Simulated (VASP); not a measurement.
A run of VASP 6.6.1:

The input INCAR:

```
SYSTEM = BaTe
ALGO = Normal
EDIFF = 1E-6
ENCUT = 520
GGA = PE
ISIF = 2
ISMEAR = 0
LASPH = .True.
LCHARG = .False.
LREAL = .False.
LWAVE = .False.
NBANDS = 24
NELM = 100
PREC = Accurate
SIGMA = 0.01
```

File KPOINTS:

```
k-points
0
Gamma
  6 6 4
  0 0 0
```

Contents of POSCAR:

```
BaTe
1.0
    5.8502671867      0.0000000000      0.0000000000
   -2.9251335934      5.0664800026      0.0000000000
    0.0000000000      0.0000000000      6.8607133788
Ba Te
2 2
Direct
    0.3333333333      0.6666666667     -0.0624967047
    0.6666666667      0.3333333333      0.4375032953
    0.3333333333      0.6666666667      0.4374967047
    0.6666666667      0.3333333333      0.9374967047
```

Potentials or basis: VASP PAW PBE potentials, release 64 (Ba_sv, Te).

The run is started by

```console
$ cat potpaw_PBE.64/Ba_sv/POTCAR potpaw_PBE.64/Te/POTCAR > POTCAR
$ mpirun -np 1 vasp_std > vasp.out
```

Hardware: 1 thread of Intel(R) Xeon(R) Platinum 8488C (Sapphire Rapids), on a shared host.

Task: Estimate the wall time of this run.

Result: It took 120 s on 1 thread of Intel(R) Xeon(R) Platinum 8488C (Sapphire Rapids) (shared host), peak memory 0.4 GiB. Counts: scf iterations 16, k points 21.
